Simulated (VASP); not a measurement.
# Si2As (Pmmn) in VASP: a series of runs

Si2As is run at these levels: PBE; tasks: relaxation of cell and atoms, single point.

Program: VASP 6.6.1. These are calculated values, not measurements. Logs are shortened: lines on timing, memory, paths and dates and some standing lists are left out, and cuts for length are marked.

### Step 1. The cell of the first run

Symmetry: Pmmn, No. 59, orthorhombic system. Conventional cell: a = 3.586 Å, b = 5.815 Å, c = 5.064 Å, α = 90.00°, β = 90.00°, γ = 90.00°. Within 2.9 Å of Si (site symmetry m) lie 3 Si at 2.22 to 2.38 Å and 4 As at 2.71 to 2.82 Å. Within 3.8 Å of As (site symmetry mm2) lie 8 Si at 2.71 to 2.82 Å and 6 As at 3.59 to 3.74 Å.

### Step 2. Relaxation of cell and atoms, PBE

INCAR

```
  ALGO = Normal
  EDIFF = 1E-6
  EDIFFG = -0.04
  ENCUT = 600
  GGA = PE
  IBRION = 2
  ISIF = 3
  ISMEAR = 0
  LASPH = T
  LCHARG = F
  LREAL = F
  LWAVE = F
  NELM = 60
  NSW = 90
  PREC = Accurate
  SIGMA = 0.1
```

KPOINTS

```
k-points
0
Gamma
  6 4 4
```

POSCAR

```
Si2As
1.0
    3.5864030888      0.0000000000      0.0000000000
    0.0000000000      5.8146046588      0.0000000000
    0.0000000000      0.0000000000      5.0635254779
Si As
4 2
Direct
    0.0000000000      0.8090000000      0.3610000000
    0.0000000000      0.1910000000      0.3610000000
    0.5000000000      0.3090000000      0.6390000000
    0.5000000000      0.6910000000      0.6390000000
    0.0000000000      0.0000000000      0.8492000000
    0.5000000000      0.5000000000      0.1508000000
```

Potentials or basis: VASP PAW PBE potentials, release 64 (Si, As).

Started as:

```sh
> cat potpaw_PBE.64/Si/POTCAR potpaw_PBE.64/As/POTCAR > POTCAR
> mpirun -np 1 vasp_std > vasp.out
```

OUTCAR:

```text
EDIFF = 1E-6
   EDIFFG = -0.04
   ENCUT = 600
   GGA = PE
   IBRION = 2
   ISIF = 3
   ISMEAR = 0
   LASPH = T
   LREAL = F
   NELM = 60
   NSW = 90
   PREC = Accurate

 ion  position               nearest neighbor table
   1  0.000  0.809  0.361-   2 2.22   4 2.38   4 2.38   5 2.71   6 2.75   6 2.75   5 2.82
   2  0.000  0.191  0.361-   1 2.22   3 2.38   3 2.38   5 2.71   6 2.75   6 2.75   5 2.82
   3  0.500  0.309  0.639-   4 2.22   2 2.38   2 2.38   6 2.71   5 2.75   5 2.75   6 2.82
   4  0.500  0.691  0.639-   3 2.22   1 2.38   1 2.38   6 2.71   5 2.75   5 2.75   6 2.82
   5  0.000  0.000  0.849-   1 2.71   2 2.71   3 2.75   4 2.75   3 2.75   4 2.75   1 2.82   2 2.82

   6  0.500  0.500  0.151-   3 2.71   4 2.71   1 2.75   2 2.75   1 2.75   2 2.75   3 2.82   4 2.82

  LATTYP: Found a simple orthorhombic cell.
 ALAT       =     3.5864030888
 B/A-ratio  =     1.4118673647
 C/A-ratio  =     1.6212914485

  Lattice vectors:

 A1 = (  -3.5864030888,   0.0000000000,   0.0000000000)
 A2 = (   0.0000000000,   0.0000000000,   5.0635254779)
 A3 = (   0.0000000000,   5.8146046588,   0.0000000000)

Analysis of symmetry for initial positions (statically):
=====================================================================
 Subroutine PRICEL returns:
 Original cell was already a primitive cell.

 Routine SETGRP: Setting up the symmetry group for a
 simple orthorhombic supercell.

 Subroutine GETGRP returns: Found  8 space group operations
 (whereof  4 operations were pure point group operations)
 out of a pool of  8 trial point group operations.

The static configuration has the point symmetry C_2v.
 The point group associated with its full space group is D_2h.

Analysis of symmetry for dynamics (positions and initial velocities):
=====================================================================
 Subroutine PRICEL returns:
 Original cell was already a primitive cell.

 Routine SETGRP: Setting up the symmetry group for a
 simple orthorhombic supercell.

 Subroutine GETGRP returns: Found  8 space group operations
 (whereof  4 operations were pure point group operations)
 out of a pool of  8 trial point group operations.

The dynamic configuration has the point symmetry C_2v.
 The point group associated with its full space group is D_2h.

 Subroutine INISYM returns: Found  8 space group operations
 (whereof  4 operations are pure point group operations),
 and found     1 'primitive' translations

----------------------------------------------------------------------------------------

                                     Primitive cell

  volume of cell :     105.5923

  direct lattice vectors                    reciprocal lattice vectors
     3.586403089  0.000000000  0.000000000     0.278830900  0.000000000  0.000000000
     0.000000000  5.814604659  0.000000000     0.000000000  0.171980738  0.000000000
     0.000000000  0.000000000  5.063525478     0.000000000  0.000000000  0.197490860

  length of vectors
     3.586403089  5.814604659  5.063525478     0.278830900  0.171980738  0.197490860

  position of ions in fractional coordinates (direct lattice)
     0.000000000  0.809000000  0.361000000
     0.000000000  0.191000000  0.361000000
     0.500000000  0.309000000  0.639000000
     0.500000000  0.691000000  0.639000000
     0.000000000  0.000000000  0.849200000
     0.500000000  0.500000000  0.150800000

  ion indices of the primitive-cell ions
   primitive index   ion index
                 1           1
                 2           2
                 3           3
                 4           4
                 5           5
                 6           6

----------------------------------------------------------------------------------------

 KPOINTS: k-points

Automatic generation of k-mesh.
 Grid dimensions read from file:
 generate k-points for:    6    4    4

 Generating k-lattice:

  Cartesian coordinates                     Fractional coordinates (reciprocal lattice)
     0.046471817  0.000000000  0.000000000     0.166666667  0.000000000  0.000000000
     0.000000000  0.042995184  0.000000000     0.000000000  0.250000000  0.000000000
     0.000000000  0.000000000  0.049372715     0.000000000  0.000000000  0.250000000

  Length of vectors
     0.046471817  0.042995184  0.049372715

  Shift w.r.t. Gamma in fractional coordinates (k-lattice)
     0.000000000  0.000000000  0.000000000

 Subroutine IBZKPT returns following result:
 ===========================================

 Found     36 irreducible k-points:

 Following reciprocal coordinates:
            Coordinates               Weight
  0.000000  0.000000  0.000000      1.000000
  0.166667  0.000000  0.000000      2.000000
  0.333333  0.000000  0.000000      2.000000
  0.500000  0.000000  0.000000      1.000000
  0.000000  0.250000  0.000000      2.000000
  0.166667  0.250000  0.000000      4.000000
[... 16 lines left out ...]
  0.333333  0.500000  0.250000      4.000000
  0.500000  0.500000  0.250000      2.000000
 [... further k-points ...]
   k-points           NKPTS =     36   k-points in BZ     NKDIM =     36   number of bands    NBANDS=     17
   number of dos      NEDOS =    301   number of ions     NIONS =      6
   total plane-waves  NPLWV =  57600
   dimension x,y,z NGX =    30 NGY =   48 NGZ =   40
   dimension x,y,z NGXF=    60 NGYF=   96 NGZF=   80
   ions per type =               4   2
   NGX,Y,Z   is equivalent  to a cutoff of  13.91, 13.72, 13.13 a.u.
   NGXF,Y,Z  is equivalent  to a cutoff of  27.81, 27.45, 26.27 a.u.
 SYSTEM =  unknown system
   PREC   = accura    normal or accurate (medium, high low for compatibility)
   ISTART =      0    job   : 0-new  1-cont  2-samecut
   ICHARG =      2    charge: 1-file 2-atom 10-const
   ISPIN  =      1    spin polarized calculation?
   LNONCOLLINEAR =      F non collinear calculations
   LSORBIT =      F    spin-orbit coupling
   LASPH  =      T    aspherical Exc in radial PAW
   ENCUT  =  600.0 eV  44.10 Ry    6.64 a.u.   7.16 11.61 10.11*2*pi/ulx,y,z
   NELM   =     60;   NELMIN=  2; NELMDL= -5     # of ELM steps
   EDIFF  = 0.1E-05   stopping-criterion for ELM
   LREAL  =      F    real-space projection
   EDIFFG = -.4E-01   stopping-criterion for IOM
   NSW    =     90    number of steps for IOM
   IBRION =      2    ionic relax: 0-MD 1-quasi-New 2-CG
   NFREE  =      1    steps in history (QN), initial steepest desc. (CG)
   ISIF   =      3    stress and relaxation
   ISYM   =      2    0-nonsym 1-usesym 2-fastsym
   POTIM  = 0.5000    time-step for ionic-motion
   TEBEG  =    0.0;   TEEND  =   0.0 temperature during run
   PSTRESS=    0.0 pullay stress
   NELECT =      26.0000    total number of electrons
   NUPDOWN=      -1.0000    fix difference up-down
   EMIN   =  10.00;   EMAX   =-10.00  energy-range for DOS
   EFERMI =   0.00;   METHOD = LEGACY
   ISMEAR =     0;   SIGMA  =   0.10  broadening in eV -4-tet -1-fermi 0-gaus
   EFERMI_NEDOS =   21; number of points for ismear=-14 and -15
   IALGO  =     38    algorithm
   IMIX   =      4    mixing-type and parameters
     AMIX     =   0.40;   BMIX     =  1.00
     AMIX_MAG =   1.60;   BMIX_MAG =  1.00
  volume/ion in A,a.u.               =      17.60       118.76
  Fermi-wavevector in a.u.,A,eV,Ry     =   1.026097  1.939043 14.325241  1.052876
  Thomas-Fermi vector in A             =   2.159972
   LORBIT       =      0    0 simple, 1 ext, 2 COOP (PROOUT), +10 PAW based schemes
   GGA     = PE    functional components
   LHFCALC =     F    Hartree Fock is set to
   AEXX    =    0.0000 exact exchange contribution
   IVDW    =     0    specifies the selected vdW correction
   LEPSILON=     F    determine dielectric tensor
   LRPA    =     F    only Hartree local field effects (RPA)
 conjugate gradient relaxation of ions
 non-spin polarized calculation
 Gauss-broadening in eV      SIGMA  =   0.10
  energy-cutoff  :      600.00
  volume of cell :      105.59
 maximum number of plane-waves:      3540
 NGX is ok and might be reduce to    30

--------------------------------------- Ionic step        1  -------------------------------------------

 number of electron      26.0000002 magnetization

 Free energy of the ion-electron system (eV)
  ---------------------------------------------------
  ext. energy  EPLUGINS =         0.00000000
  ---------------------------------------------------
  free energy    TOTEN  =       -27.59133835 eV

  energy without entropy =      -27.57446956  energy(sigma->0) =      -27.58290395

------------------------ aborting loop because EDIFF is reached ----------------------------------------

  FORCE on cell =-STRESS in cart. coord.  units (eV):
  Direction    XX          YY          ZZ          XY          YZ          ZX
  --------------------------------------------------------------------------------------
  -------------------------------------------------------------------------------------
  Total        1.8118442      9.5573849      4.5858372      0.0000000      0.0000000      0.0000000
  in kB       27.4915443    145.0164833     69.5820024      0.0000000      0.0000000      0.0000000
  external PRESSURE =      80.6966766 kB  Pullay stress =       0.0000000 kB
[... 101 lines left out ...]
  FREE ENERGIE OF THE ION-ELECTRON SYSTEM (eV)
  ---------------------------------------------------
  free  energy   TOTEN  =       -28.0700009102 eV

  energy  without entropy=      -28.0530660831  energy(sigma->0) =      -28.06153350

 E-fermi :   6.1620     XC(G=0): -10.0193

 val. band max:        6.1348293676   @ k =   0.1667   0.5000   0.2500
 cond. band min:       6.1748999877   @ k =   0.5000   0.2500   0.0000
 fundamental gap:      0.0400706201
 Fermi energy:         6.1620301636

 k-point     1 :       0.0000    0.0000    0.0000
  band No.  band energies     occupation
      1      -7.3204      2.00000
      2      -5.2609      2.00000
      3      -3.5098      2.00000
      4      -1.6732      2.00000
      5      -0.3171      2.00000
      6       1.9913      2.00000
[... 9 lines left out ...]
     16       8.2086      0.00000
     17       9.1980      0.00000
[... 443 lines left out ...]
      1      -5.3899      2.00000
      2      -5.3899      2.00000
      3      -1.7410      2.00000
      4      -1.7410      2.00000
      5      -1.5603      2.00000
      6      -1.5603      2.00000
[... 9 lines left out ...]
     16       8.1723      0.00000
     17       8.2133      0.00000

 [... further k-points ...]

[... ionic steps 4 to 55 ...]

--------------------------------------- Ionic step       56  -------------------------------------------

 number of electron      25.9999999 magnetization

------------------------ aborting loop because EDIFF is reached ----------------------------------------

  FORCE on cell =-STRESS in cart. coord.  units (eV):
  Direction    XX          YY          ZZ          XY          YZ          ZX
  --------------------------------------------------------------------------------------
  -------------------------------------------------------------------------------------
  Total       -0.0533199     -0.1847056     -0.3121070      0.0000000      0.0000000      0.0000000
  in kB       -0.6574090     -2.2773308     -3.8481280      0.0000000      0.0000000      0.0000000
  external PRESSURE =      -2.2609559 kB  Pullay stress =       0.0000000 kB
[... 65 lines left out ...]
  energy  without entropy=      -28.7568916003  energy(sigma->0) =      -28.76377286

--------------------------------------- Ionic step       58  -------------------------------------------

 number of electron      25.9999997 magnetization

 Free energy of the ion-electron system (eV)
  ---------------------------------------------------
  ext. energy  EPLUGINS =         0.00000000
  ---------------------------------------------------
  free energy    TOTEN  =       -28.77133767 eV

  energy without entropy =      -28.75756849  energy(sigma->0) =      -28.76445308

 E-fermi :   4.9721     XC(G=0):  -9.4274

 val. band max:        4.9636292493   @ k =   0.1667   0.5000   0.2500
 cond. band min:       5.0396341705   @ k =   0.1667   0.0000   0.2500
 fundamental gap:      0.0760049212
 Fermi energy:         4.9721174751

 k-point     1 :       0.0000    0.0000    0.0000
  band No.  band energies     occupation
      1      -7.9929      2.00000
      2      -6.5563      2.00000
      3      -4.5243      2.00000
      4      -3.1714      2.00000
      5      -0.7537      2.00000
      6       0.3935      2.00000
[... 9 lines left out ...]
     16       6.6827      0.00000
     17       7.8007      0.00000
[... 443 lines left out ...]
      1      -6.4818      2.00000
      2      -6.4818      2.00000
      3      -2.8985      2.00000
      4      -2.8985      2.00000
      5      -2.4755      2.00000
      6      -2.4755      2.00000
[... 9 lines left out ...]
     16       6.4064      0.00000
     17       7.6506      0.00000

 [... further k-points ...]

------------------------ aborting loop because EDIFF is reached ----------------------------------------

  FORCE on cell =-STRESS in cart. coord.  units (eV):
  Direction    XX          YY          ZZ          XY          YZ          ZX
  --------------------------------------------------------------------------------------
  -------------------------------------------------------------------------------------
  Total        0.0356006     -0.0998881      0.0388761      0.0000000      0.0000000      0.0000000
  in kB        0.4393024     -1.2325943      0.4797218      0.0000000      0.0000000      0.0000000
  external PRESSURE =      -0.1045234 kB  Pullay stress =       0.0000000 kB
[... 21 lines left out ...]
  FREE ENERGIE OF THE ION-ELECTRON SYSTEM (eV)
  ---------------------------------------------------
  free  energy   TOTEN  =       -28.7713376664 eV

  energy  without entropy=      -28.7575684906  energy(sigma->0) =      -28.76445308

 reached required accuracy - stopping structural energy minimisation
```

It took 29 min on 1 thread of Intel Xeon Platinum 8375C at 2.90GHz (Ice Lake), shared host; peak memory 0.29 GiB.

Results:

| Quantity | Value |
| --- | --- |
| Free energy | -28.7713 eV |
| Relaxed volume | 21.64 Å³/atom |
| Relaxed cell | a = 3.777 Å, b = 7.125 Å, c = 4.825 Å, α = 90.00°, β = 90.00°, γ = 90.00° |
| Space group after relaxing (to 0.1 Å) | Pmmn (No. 59) |
| Energy gained by relaxing | 196.7 meV/atom |
| Ionic steps | 58 |
| Pressure after relaxing | 0.0 GPa |
| Largest force after relaxing | 0.039 eV/Å |
| Band gap on the k mesh | zero (bands 13 and 14 overlap by 2.88 eV) |

Forces in eV/Å, atoms in the order of the input:
```
Si   0.000  0.000  0.039
Si   0.000  0.000  0.039
Si   0.000  0.000 -0.039
Si   0.000  0.000 -0.039
As   0.000  0.000 -0.018
As   0.000  0.000  0.018
```

The path:
```csv
step,energy change (eV),largest force (eV/Å),pressure (GPa),volume (Å³)
1,0.0000,1.7623,8.07,105.59
3,-0.4787,0.3952,-1.31,115.06
5,-0.5351,0.4125,-0.73,113.21
7,-0.3741,0.5344,10.05,98.93
9,-0.7048,0.2660,1.74,107.48
11,-0.7295,0.1452,0.68,108.58
13,-0.7501,0.1383,-0.78,111.02
15,-0.7581,0.1434,-1.16,111.97
17,-0.7820,0.2576,-0.15,112.29
19,-0.7889,0.2291,-0.10,112.11
21,-0.8164,0.2129,1.67,110.73
23,-0.8314,0.2586,1.40,111.51
25,-0.8557,0.3057,0.52,113.59
27,-0.8944,0.1394,-0.64,115.99
29,-0.9111,0.1947,0.36,115.40
31,-0.9114,0.5184,3.09,115.04
33,-0.9386,0.2204,1.53,115.47
35,-0.9669,0.4446,1.03,117.63
37,-0.9882,0.8264,0.43,121.14
39,-1.0234,0.9297,-1.00,126.54
41,-1.1154,0.3001,-0.83,126.68
43,-1.1286,0.2647,-0.63,126.74
45,-1.1487,0.1405,0.92,125.18
47,-1.1617,0.1601,0.15,127.34
49,-1.1686,0.1538,-0.54,129.11
51,-1.1733,0.1026,0.15,128.54
53,-1.1759,0.0399,0.21,128.77
55,-1.1776,0.0387,-0.28,129.87
57,-1.1793,0.0539,-0.15,130.06
58,-1.1800,0.0390,-0.01,129.84
```

Final structure:
```
Si As
1.0
     3.77712    0.00000    0.00000
     0.00000    7.12459    0.00000
     0.00000    0.00000    4.82485
Si As
4 2
Direct
  0.00000 0.83219 0.42420
  0.00000 0.16781 0.42420
  0.50000 0.33219 0.57580
  0.50000 0.66781 0.57580
  0.00000 0.00000 0.99115
  0.50000 0.50000 0.00885
```

Caveat: the volume moved by over 15 % at a fixed basis, so the end points are rough.

### Step 3. Single point, PBE

This run uses another cell than the first one, of 25.52 Å³/atom.

INCAR

```
  ALGO = Normal
  EDIFF = 1E-6
  ENCUT = 520
  GGA = PE
  ISIF = 2
  ISMEAR = 0
  LASPH = T
  LCHARG = T
  LELF = T
  LREAL = F
  LVHAR = T
  LWAVE = F
  NBANDS = 22
  NELM = 60
  PREC = Accurate
  SIGMA = 0.1
```

KPOINTS

```
k-points
0
Gamma
  10 6 8
```

POSCAR

```
Si2As
1.0
    3.7181717586      0.0000000000      0.0000000000
    0.0000000000      7.0342842887      0.0000000000
    0.0000000000      0.0000000000      5.8554668422
Si As
4 2
Direct
    0.0000000000      0.8331608763      0.4412926391
    0.0000000000      0.1668391237      0.4412926391
    0.5000000000      0.3331608763      0.5587073609
    0.5000000000      0.6668391237      0.5587073609
    0.0000000000      0.0000000000      1.0875277655
    0.5000000000      0.5000000000     -0.0875277655
```

Potentials or basis: VASP PAW PBE potentials, release 64 (Si, As).

Started as:

```sh
> cat potpaw_PBE.64/Si/POTCAR potpaw_PBE.64/As/POTCAR > POTCAR
> mpirun -np 1 vasp_std > vasp.out
```

It took 4.7 min on 1 thread of Intel Xeon Platinum 8375C at 2.90GHz (Ice Lake), shared host; peak memory 0.47 GiB.

The run converged. Its results:

* Free energy: -28.6952 eV
* Pressure: 0.0 GPa
* Largest force: 0.046 eV/Å
* Band gap on the k mesh: zero (bands 13 and 14 overlap by 2.80 eV)

Forces on the atoms (eV/Å):
```
Si   0.000 -0.009  0.028
Si   0.000  0.009  0.028
Si   0.000 -0.009 -0.028
Si   0.000  0.009 -0.028
As   0.000  0.000 -0.046
As   0.000  0.000  0.046
```

Stress tensor (GPa, compression positive):
```
-0.05  0.00  0.00
 0.00 -0.03  0.00
 0.00  0.00  0.21
```

Levels at points of the mesh, in eV from the Fermi level:
```
           k point  band 9  band 10  band 11  band 12  band 13  band 14  band 15  band 16  band 17  band 18
(0.00, 0.00, 0.00)   -2.00    -1.85    -0.34     0.14     0.77     1.49     1.75     2.08     3.56     3.57
(0.50, 0.00, 0.00)   -1.66    -1.66    -1.46    -1.46    -1.14    -1.14     2.47     2.47     2.53     2.53
(0.00, 0.50, 0.00)   -1.41    -1.41    -1.33    -1.33     1.57     1.57     1.94     1.94     2.69     2.69
(0.50, 0.50, 0.00)   -2.26    -2.26    -1.48    -1.48    -1.18    -1.18     1.97     1.97     3.05     3.05
(0.00, 0.00, 0.50)   -1.60    -0.54    -0.32     0.42     0.47     1.53     1.75     1.92     2.22     2.55
(0.50, 0.00, 0.50)   -1.91    -1.91    -1.88    -1.88    -0.31    -0.31     3.24     3.24     3.86     3.86
(0.00, 0.50, 0.50)   -1.25    -1.25    -0.87    -0.87     1.34     1.34     2.54     2.54     2.78     2.78
(0.50, 0.50, 0.50)   -2.99    -2.99    -0.60    -0.60    -0.09    -0.09     1.32     1.32     2.54     2.54
```

The gap in the log of VASP goes by the Fermi energy; the results here count the filled bands.